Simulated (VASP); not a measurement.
MnO (rocksalt type): electric field gradients with PBE

Crystal: MnO (rocksalt type).

```
Mn O
1.0
     0.00000    2.21971    2.21971
     2.21971    0.00000    2.21971
     2.21971    2.21971    0.00000
Mn O
1 1
Direct
  0.00000 0.00000 0.00000
  0.50000 0.50000 0.50000
```

```json
{
 "Program": "VASP 6.6.1",
 "Task": "electric field gradients",
 "Functional": "PBE",
 "Potentials or basis": "VASP PAW PBE potentials, release 64 (Mn_pv, O)",
 "Cutoff": "520 eV",
 "k mesh": "13 × 13 × 13",
 "Occupations": "fermi-dirac, width 0.05 eV",
 "Spin": "collinear spin, ferromagnetic start",
 "Starting moments": "[4.0, 0.0] μB",
 "Dipole correction": "no",
 "Further INCAR settings": "ALGO = Normal; EDIFF = 1e-08; NBANDS = 20"
}
```

```json
{"Pressure": "0.2 GPa", "Net moment": "4.74 μB per cell", "Site moments": "Mn +4.31; O +0.20 μB", "Valence electrons inside the program's atomic spheres": "Mn 11.36; O 4.98"}
```

Levels at points of the mesh, in eV from the Fermi level:
Spin up:
```tsv
k point	band 9	band 10	band 11	band 12	band 13	band 14	band 15	band 16
(0.00, 0.00, 0.00)	-3.21	-3.21	-2.68	-2.68	-0.49	14.00	16.38	16.38
```
Spin down:
```csv
k point,band 3,band 4,band 5,band 6,band 7,band 8,band 9,band 10,band 11,band 12
"(0.00, 0.00, 0.00)",-45.72,-19.87,-3.38,-3.38,-3.38,0.73,0.73,0.73,0.81,1.36
```

It took 27 s on 1 thread of Intel(R) Xeon(R) 6975P-C (Granite Rapids) (shared host), peak memory 0.18 GiB.

Caveat: without QUAD_EFG the Cq values of the log hold for a quadrupole moment of 1 mb, not for the nuclei; a cell with one magnetic atom can't hold antiferromagnetic order, which such compounds often take; semilocal functionals often make such compounds metallic where correlation or magnetic order opens a gap, which also shifts bond lengths. With open d or f shells a metallic result of PBE can be an artefact of self-interaction; +U or a hybrid may open a gap.
